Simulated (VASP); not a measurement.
# TaSi10N16 (a cell with a defect) in VASP: notebook

The runs below take TaSi10N16 (a cell with a defect) through single point, with PBE, r2SCANh.

All numbers are computed with VASP 6.6.1; they aren't measurements. Logs are shortened: lines on timing, memory, paths and dates and some standing lists are left out, and cuts for length are marked.

**1. The cell of the first run**

The cell holds a defect, 27 atoms: a = 7.663 Å, b = 7.663 Å, c = 5.852 Å, α = 90.00°, β = 90.00°, γ = 120.00°.

**2. Single point, PBE**

INCAR reads:

```
ALGO = Normal ; EDIFF = 1E-6
ENCUT = 520 ; GGA = PE
GGA_COMPAT = False ; ISIF = 2
ISMEAR = -1 ; LASPH = True
LCHARG = True ; LELF = True
LREAL = False ; LVHAR = True
LWAVE = False ; NBANDS = 84
NELECT = 134.0 ; NELM = 120
PREC = Accurate ; SIGMA = 0.01
```

KPOINTS reads:

```
k-points
0
Gamma
  1 1 1
```

POSCAR reads:

```
TaSi10N16
1.0
    7.6633883300      0.0000000000      0.0000000000
   -3.8316941700      6.6366889800      0.0000000000
    0.0000000000      0.0000000000      5.8522780000
Si Ta N
10 1 16
Direct
    0.2256153473      0.8328368282      0.3902494037
    0.8365727018      0.6049414116      0.1270291671
    0.1725468258      0.4030134617      0.3663103496
    0.5361885625      0.6598838688      0.3707501592
    0.7791292600      0.1667539346      0.1364489178
    0.2215629629      0.8224335985      0.8687664872
    0.8125222970      0.5818877473      0.6333058682
    0.1725940569      0.4088427239      0.8616215771
    0.5907993691      0.7719426080      0.8721533734
    0.7598633028      0.1759338133      0.6204729167
    0.4316349918      0.2470305607      0.0561709474
    0.3149992230      0.6649996728      0.3718276883
    0.7123936195      0.3499036955      0.1291155342
    0.9593162263      0.6759949146      0.3818096133
    0.2758133236      0.9545405878      0.1264121424
    0.6753739866      0.7042151612      0.1161378526
    0.3895748604      0.3863788114      0.3265711232
    0.0386075085      0.3125819224      0.1163740000
    0.7049383906      0.0391723947      0.3786352938
    0.3298833618      0.6689383838      0.8853290975
    0.6751791562      0.3357410610      0.6598220385
    0.9636394046      0.6760907455      0.8762319562
    0.2843361326      0.9508298519      0.6325254884
    0.6645490265      0.6998236642      0.6272938504
    0.3291060109      0.3229010741      0.8266136708
    0.0295446072      0.3275882005      0.6131420961
    0.6996368126      0.0318829164      0.8790708507
```

Potentials or basis: VASP PAW PBE potentials, release 64 (Si, Ta_pv, N).

Run with:

```console
cat potpaw_PBE.64/Si/POTCAR potpaw_PBE.64/Ta_pv/POTCAR potpaw_PBE.64/N/POTCAR > POTCAR
mpirun -np 1 vasp_gam > vasp.out
```

OUTCAR:

```text
EDIFF = 1E-6
   ENCUT = 520
   GGA = PE
   ISIF = 2
   ISMEAR = -1
   LASPH = True
   LREAL = False
   NELECT = 134.0
   NELM = 120
   PREC = Accurate

 ion  position               nearest neighbor table
   1  0.226  0.833  0.390-  23 1.62  12 1.74  15 1.74  14 1.78   6 2.80   2 3.02   6 3.05   7 3.11
                             3 3.11  11 3.37
   2  0.837  0.605  0.127-  13 1.69  22 1.69  14 1.70  16 1.75   7 2.90   4 2.91   7 2.97  11 2.97
                             6 2.97   1 3.02   9 3.13
   3  0.173  0.403  0.366-  18 1.72  26 1.73  12 1.74  17 1.75   4 2.48   8 2.90   5 2.95   8 2.95
                             1 3.11  10 3.12  11 3.32
   4  0.536  0.660  0.371-  12 1.72  24 1.74  16 1.76  17 1.84   3 2.48   7 2.91   2 2.91   9 3.01
                             9 3.03
   5  0.779  0.167  0.136-  19 1.65  13 1.72  18 1.73  27 1.75  10 2.84   3 2.95  10 3.03   9 3.04
                            11 3.05   8 3.09
   6  0.222  0.822  0.869-  23 1.62  22 1.72  15 1.75  20 1.75   1 2.80   2 2.97   8 3.00  11 3.02
                             9 3.04   1 3.05   7 3.06
   7  0.813  0.582  0.633-  21 1.64  22 1.75  24 1.77  14 1.77   2 2.90   4 2.91  10 2.93   2 2.97
                             6 3.06   9 3.07   1 3.11
   8  0.173  0.409  0.862-  25 1.64  26 1.74  20 1.74  18 1.75   3 2.90   3 2.95   6 3.00   9 3.02
                            11 3.04   5 3.09  10 3.09
   9  0.591  0.772  0.872-  24 1.73  27 1.73  20 1.75  16 1.75   4 3.01   8 3.02   4 3.03   6 3.04
                             5 3.04  10 3.07   7 3.07   2 3.13
  10  0.760  0.176  0.620-  21 1.66  19 1.68  27 1.79  26 1.79   5 2.84   7 2.93   5 3.03   9 3.07
                             8 3.09   3 3.12
  11  0.432  0.247  0.056-  25 1.79  13 1.93  15 1.99  17 2.02   2 2.97   6 3.02   8 3.04   5 3.05
                             3 3.32   1 3.37
  12  0.315  0.665  0.372-   4 1.72   1 1.74   3 1.74
  13  0.712  0.350  0.129-   2 1.69   5 1.72  11 1.93
  14  0.959  0.676  0.382-   2 1.70   7 1.77   1 1.78
  15  0.276  0.955  0.126-   1 1.74   6 1.75  11 1.99
  16  0.675  0.704  0.116-   2 1.75   9 1.75   4 1.76
  17  0.390  0.386  0.327-   3 1.75   4 1.84  11 2.02
  18  0.039  0.313  0.116-   3 1.72   5 1.73   8 1.75
  19  0.705  0.039  0.379-   5 1.65  10 1.68
  20  0.330  0.669  0.885-   8 1.74   9 1.75   6 1.75
  21  0.675  0.336  0.660-   7 1.64  10 1.66
  22  0.964  0.676  0.876-   2 1.69   6 1.72   7 1.75
  23  0.284  0.951  0.633-   1 1.62   6 1.62
  24  0.665  0.700  0.627-   9 1.73   4 1.74   7 1.77
  25  0.329  0.323  0.827-   8 1.64  11 1.79
  26  0.030  0.328  0.613-   3 1.73   8 1.74  10 1.79
  27  0.700  0.032  0.879-   9 1.73   5 1.75  10 1.79

  LATTYP: Found a hexagonal cell.
 ALAT       =     7.6633883300
 C/A-ratio  =     0.7636671597

  Lattice vectors:

 A1 = (   7.6633883300,   0.0000000000,   0.0000000000)
 A2 = (  -3.8316941700,   6.6366889800,   0.0000000000)
 A3 = (   0.0000000000,   0.0000000000,   5.8522780000)

Analysis of symmetry for initial positions (statically):
=====================================================================
 Subroutine PRICEL returns:
 Original cell was already a primitive cell.

 Routine SETGRP: Setting up the symmetry group for a
 hexagonal supercell.

 Subroutine GETGRP returns: Found  1 space group operations
 (whereof  1 operations were pure point group operations)
 out of a pool of 24 trial point group operations.

The static configuration has the point symmetry C_1 .

Analysis of symmetry for dynamics (positions and initial velocities):
=====================================================================
 Subroutine PRICEL returns:
 Original cell was already a primitive cell.

 Routine SETGRP: Setting up the symmetry group for a
 hexagonal supercell.

 Subroutine GETGRP returns: Found  1 space group operations
 (whereof  1 operations were pure point group operations)
 out of a pool of 24 trial point group operations.

The dynamic configuration has the point symmetry C_1 .

 Subroutine INISYM returns: Found  1 space group operations
 (whereof  1 operations are pure point group operations),
 and found     1 'primitive' translations

----------------------------------------------------------------------------------------

                                     Primitive cell

  volume of cell :     297.6441

  direct lattice vectors                    reciprocal lattice vectors
     7.663388330  0.000000000  0.000000000     0.130490582  0.075338772  0.000000000
    -3.831694170  6.636688980  0.000000000     0.000000000  0.150677545  0.000000000
     0.000000000  0.000000000  5.852278000     0.000000000  0.000000000  0.170873632

  length of vectors
     7.663388330  7.663388339  5.852278000     0.150677545  0.150677545  0.170873632

  position of ions in fractional coordinates (direct lattice)
     0.225615347  0.832836828  0.390249404
     0.836572702  0.604941412  0.127029167
     0.172546826  0.403013462  0.366310350
     0.536188563  0.659883869  0.370750159
     0.779129260  0.166753935  0.136448918
     0.221562963  0.822433598  0.868766487
[... 19 lines left out ...]
     0.029544607  0.327588201  0.613142096
     0.699636813  0.031882916  0.879070851

  ion indices of the primitive-cell ions
   primitive index   ion index
                 1           1
                 2           2
                 3           3
                 4           4
                 5           5
                 6           6
[... 19 lines left out ...]
                26          26
                27          27

----------------------------------------------------------------------------------------

 KPOINTS: k-points

Automatic generation of k-mesh.
 Grid dimensions read from file:
 generate k-points for:    1    1    1

 Generating k-lattice:

  Cartesian coordinates                     Fractional coordinates (reciprocal lattice)
     0.130490582  0.075338772  0.000000000     1.000000000  0.000000000  0.000000000
     0.000000000  0.150677545  0.000000000     0.000000000  1.000000000  0.000000000
     0.000000000  0.000000000  0.170873632     0.000000000  0.000000000  1.000000000

  Length of vectors
     0.150677545  0.150677545  0.170873632

  Shift w.r.t. Gamma in fractional coordinates (k-lattice)
     0.000000000  0.000000000  0.000000000

 Subroutine IBZKPT returns following result:
 ===========================================

 Found      1 irreducible k-points:

 Following reciprocal coordinates:
            Coordinates               Weight
  0.000000  0.000000  0.000000      1.000000
   k-points           NKPTS =      1   k-points in BZ     NKDIM =      1   number of bands    NBANDS=     84
   number of dos      NEDOS =    301   number of ions     NIONS =     27
   total plane-waves  NPLWV = 172800
   dimension x,y,z NGX =    60 NGY =   60 NGZ =   48
   dimension x,y,z NGXF=   120 NGYF=  120 NGZF=   96
   ions per type =              10   1  16
   NGX,Y,Z   is equivalent  to a cutoff of  13.02, 13.02, 13.64 a.u.
   NGXF,Y,Z  is equivalent  to a cutoff of  26.03, 26.03, 27.27 a.u.
 SYSTEM =  unknown system
   PREC   = accura    normal or accurate (medium, high low for compatibility)
   ISTART =      0    job   : 0-new  1-cont  2-samecut
   ICHARG =      2    charge: 1-file 2-atom 10-const
   ISPIN  =      1    spin polarized calculation?
   LNONCOLLINEAR =      F non collinear calculations
   LSORBIT =      F    spin-orbit coupling
   LASPH  =      T    aspherical Exc in radial PAW
   ENCUT  =  520.0 eV  38.22 Ry    6.18 a.u.  14.25 14.25 10.88*2*pi/ulx,y,z
   NELM   =    120;   NELMIN=  2; NELMDL= -5     # of ELM steps
   EDIFF  = 0.1E-05   stopping-criterion for ELM
   LREAL  =      F    real-space projection
   EDIFFG = 0.1E-04   stopping-criterion for IOM
   NSW    =      0    number of steps for IOM
   IBRION =     -1    ionic relax: 0-MD 1-quasi-New 2-CG
   NFREE  =      0    steps in history (QN), initial steepest desc. (CG)
   ISIF   =      2    stress and relaxation
   ISYM   =      2    0-nonsym 1-usesym 2-fastsym
   POTIM  = 0.5000    time-step for ionic-motion
   TEBEG  =    0.0;   TEEND  =   0.0 temperature during run
   PSTRESS=    0.0 pullay stress
   NELECT =     134.0000    total number of electrons
   NUPDOWN=      -1.0000    fix difference up-down
   EMIN   =  10.00;   EMAX   =-10.00  energy-range for DOS
   EFERMI =   0.00;   METHOD = LEGACY
   ISMEAR =    -1;   SIGMA  =   0.01  broadening in eV -4-tet -1-fermi 0-gaus
   EFERMI_NEDOS =   21; number of points for ismear=-14 and -15
   IALGO  =     38    algorithm
   IMIX   =      4    mixing-type and parameters
     AMIX     =   0.40;   BMIX     =  1.00
     AMIX_MAG =   1.60;   BMIX_MAG =  1.00
  volume/ion in A,a.u.               =      11.02        74.39
  Fermi-wavevector in a.u.,A,eV,Ry     =   1.254712  2.371062 21.419678  1.574302
  Thomas-Fermi vector in A             =   2.388504
   LORBIT       =      0    0 simple, 1 ext, 2 COOP (PROOUT), +10 PAW based schemes
   GGA     = PE    functional components
   LHFCALC =     F    Hartree Fock is set to
   AEXX    =    0.0000 exact exchange contribution
   IVDW    =     0    specifies the selected vdW correction
   LEPSILON=     F    determine dielectric tensor
   LRPA    =     F    only Hartree local field effects (RPA)
 non-spin polarized calculation
  energy-cutoff  :      520.00
  volume of cell :      297.64
 maximum number of plane-waves:      3980
 NGX is ok and might be reduce to    60
   NGX = 29   NGY = 29   NGZ = 21

 number of electron     133.9999999 magnetization

 Free energy of the ion-electron system (eV)
  ---------------------------------------------------
  ext. energy  EPLUGINS =         0.00000000
  ---------------------------------------------------
  free energy    TOTEN  =      -196.32988293 eV

  energy without entropy =     -196.32988293  energy(sigma->0) =     -196.32988293

 E-fermi :   6.6839     XC(G=0): -10.7334

 val. band max:        6.3157560959   @ k =   0.0000   0.0000   0.0000
 cond. band min:       8.8686393790   @ k =   0.0000   0.0000   0.0000
 fundamental gap:      2.5528832831
 Fermi energy:         6.6839325974

 k-point     1 :       0.0000    0.0000    0.0000
  band No.  band energies     occupation
      1     -28.5066      2.00000
      2     -28.4578      2.00000
      3     -28.3509      2.00000
      4     -12.3457      2.00000
      5     -11.1198      2.00000
      6     -10.6476      2.00000
[... 71 lines left out ...]
     78      11.4647      0.00000
     79      11.5576      0.00000
 [bands above 79 left out]

------------------------ aborting loop because EDIFF is reached ----------------------------------------

  FORCE on cell =-STRESS in cart. coord.  units (eV):
  Direction    XX          YY          ZZ          XY          YZ          ZX
  --------------------------------------------------------------------------------------
  -------------------------------------------------------------------------------------
  Total       51.4616443     42.3591550     53.7916729      3.9598479     -1.1554613      5.1251669
  in kB      277.0109866    228.0135328    289.5532119     21.3153193     -6.2196900     27.5880716
  external PRESSURE =     264.8592438 kB  Pullay stress =       0.0000000 kB

 VOLUME and BASIS-vectors are now :
 -----------------------------------------------------------------------------
  energy-cutoff  :      520.00
  volume of cell :      297.64
      direct lattice vectors                 reciprocal lattice vectors
     7.663388330  0.000000000  0.000000000     0.130490582  0.075338772  0.000000000
    -3.831694170  6.636688980  0.000000000     0.000000000  0.150677545  0.000000000
     0.000000000  0.000000000  5.852278000     0.000000000  0.000000000  0.170873632

 POSITION                                       TOTAL-FORCE (eV/Angst)
 -----------------------------------------------------------------------------------
     -1.46220      5.52728      2.28385         0.093025     -0.174355      0.025152
      4.09303      4.01481      0.74341         0.117552      0.113898     -0.050150
     -0.22193      2.67468      2.14375        -0.055260     -0.087767     -0.083439
      1.58055      4.37944      2.16973         0.072334      0.397699     -0.081517
      5.33182      1.10669      0.79854         0.009742      0.017611     -0.111935
     -1.45339      5.45824      5.08426         0.071767      0.156920     -0.111853
[... 19 lines left out ...]
     -1.02881      2.17410      3.58828        -0.123386      0.028344     -0.116976
      5.23942      0.21160      5.14457         0.124574     -0.005600     -0.021328
 -----------------------------------------------------------------------------------
    total drift:                               -0.000356     -0.000270      0.000538

  FREE ENERGIE OF THE ION-ELECTRON SYSTEM (eV)
  ---------------------------------------------------
  free  energy   TOTEN  =      -196.3298829253 eV

  energy  without entropy=     -196.3298829253  energy(sigma->0) =     -196.32988293
```

It took 25 s on 1 thread of AMD EPYC 9R45 (Zen 5), shared host; peak memory 0.36 GiB.

Results:

- Free energy: -196.3299 eV
- Largest force: 1.698 eV/Å

Forces in eV/Å, atoms in the order of the input:
```
Si   0.093 -0.174  0.025
Si   0.118  0.114 -0.050
Si  -0.055 -0.088 -0.083
Si   0.072  0.398 -0.082
Si   0.010  0.018 -0.112
Si   0.072  0.157 -0.112
Si   0.013  0.019 -0.014
Si  -0.034 -0.024 -0.114
Si   0.045 -0.031 -0.068
Si  -0.197  0.023  0.029
Ta  -0.609  0.308  1.555
N    0.134 -0.155 -0.075
N    0.331  0.182  0.075
N    0.066  0.003 -0.012
N    0.037 -0.130  0.088
N    0.052 -0.072 -0.057
N   -0.098 -0.417 -0.184
N    0.017 -0.051 -0.078
N   -0.043 -0.089 -0.037
N   -0.004 -0.002  0.015
N   -0.043  0.026  0.082
N    0.059  0.187 -0.049
N    0.173 -0.030 -0.084
N    0.000 -0.076 -0.059
N   -0.211 -0.117 -0.463
N   -0.123  0.028 -0.117
N    0.125 -0.006 -0.021
```

Caveat: the k points lie up to 1.07 Å⁻¹ apart; the cell carries a net charge on a neutralising background, which shifts energy and pressure; the cell is charged against a uniform background, so pressure and absolute levels hang on convention; spin-orbit coupling is left out, which moves the levels of the heavy elements.

**3. Single point, PBE**

INCAR reads:

```
PREC = Accurate
ENCUT = 520
EDIFF = 1E-6
ISMEAR = -1
SIGMA = 0.01
LREAL = F
LASPH = T
NELM = 120
ALGO = Normal
ISIF = 2
LWAVE = F
LCHARG = F
GGA = PE
NELECT = 134.0
NBANDS = 84
GGA_COMPAT = F
```

KPOINTS reads:

```
Automatic mesh
0
Gamma
  1 1 1
```

POSCAR reads:

```
TaSi10N16
1.0
    7.6633883300      0.0000000000      0.0000000000
   -3.8316941700      6.6366889800      0.0000000000
    0.0000000000      0.0000000000      5.8522780000
Si Ta N
10 1 16
Direct
    0.2394799768      0.8363238080      0.3535013203
    0.8163721172      0.5904796822      0.1103560015
    0.1707798718      0.3957253395      0.3938386044
    0.5299756594      0.6436164197      0.3874809091
    0.7509877916      0.1785967376      0.1278336402
    0.2286472089      0.8176655583      0.8727146933
    0.8454654610      0.6192039453      0.6154639270
    0.1628421470      0.4019445552      0.8950916207
    0.5903170833      0.7733326084      0.8781370263
    0.7755307760      0.1727623523      0.6098257807
    0.4457621030      0.2338310571     -0.2507755100
    0.3141906478      0.6584058727      0.3793765436
    0.6664633678      0.3400111120      0.0657068923
    0.9675407417      0.6894938144      0.3571190569
    0.3104562656      0.9507319115      0.1063806265
    0.6570628735      0.6944144910      0.1242186376
    0.3871777739      0.3808040436      0.4504232369
    0.0196387092      0.3347738619      0.1450706887
    0.6953184064      0.0468432378      0.3691212208
    0.3283691265      0.6586214923      0.8607731895
    0.7189282428      0.3655759683      0.6106182926
    0.9699781140      0.6887039627      0.8711168540
    0.2870533945      0.9530582221      0.6192465566
    0.6842860398      0.7172199894      0.6327488202
    0.2994276957      0.2956088504      0.9366778202
    0.0323112789      0.3054494502      0.6390540572
    0.6919757435      0.0343865745      0.8689142929
```

Potentials or basis: VASP PAW PBE potentials, release 64 (Si, Ta_pv, N).

Run with:

```console
cat potpaw_PBE.64/Si/POTCAR potpaw_PBE.64/Ta_pv/POTCAR potpaw_PBE.64/N/POTCAR > POTCAR
mpirun -np 1 vasp_gam > vasp.out
```

Run time: 23 s. Hardware: 1 thread of AMD EPYC 9R45 (Zen 5), shared host; peak memory 0.36 GiB.

It converged, with:

```yaml
Free_energy: -196.2075 eV
Largest_force: 0.233 eV/Å
```

Forces in eV/Å, atoms in the order of the input:
```
Si  -0.001 -0.003  0.029
Si  -0.001  0.030 -0.001
Si  -0.021 -0.001  0.001
Si   0.013  0.021 -0.010
Si   0.002 -0.015 -0.017
Si  -0.013  0.010 -0.022
Si  -0.008 -0.002 -0.001
Si  -0.009  0.003 -0.007
Si   0.013  0.001 -0.003
Si  -0.009  0.012  0.026
Ta   0.112 -0.063 -0.072
N   -0.018  0.013 -0.001
N    0.021 -0.004  0.011
N    0.003 -0.001  0.000
N    0.002 -0.005 -0.004
N   -0.002 -0.005  0.001
N    0.001  0.002 -0.010
N    0.002 -0.003 -0.001
N    0.004 -0.004 -0.006
N   -0.015 -0.004  0.003
N    0.093  0.045 -0.034
N    0.011  0.000  0.000
N   -0.002 -0.096 -0.031
N    0.000 -0.010  0.001
N   -0.180  0.056  0.138
N   -0.006  0.006  0.010
N    0.007  0.018  0.000
```

Levels at points of the mesh, in eV from the Fermi level:
| k point | band 63 | band 64 | band 65 | band 66 | band 67 | band 68 | band 69 | band 70 | band 71 | band 72 |
| --- | --- | --- | --- | --- | --- | --- | --- | --- | --- | --- |
| (0.00, 0.00, 0.00) | -1.10 | -0.70 | -0.67 | -0.47 | -0.29 | 2.35 | 2.55 | 3.30 | 3.41 | 3.43 |

Caveat: the k points lie up to 1.07 Å⁻¹ apart; the cell carries a net charge on a neutralising background, which shifts energy and pressure; the cell is charged against a uniform background, so pressure and absolute levels hang on convention; spin-orbit coupling is left out, which moves the levels of the heavy elements.

(Part 1 of 2 ends here.)
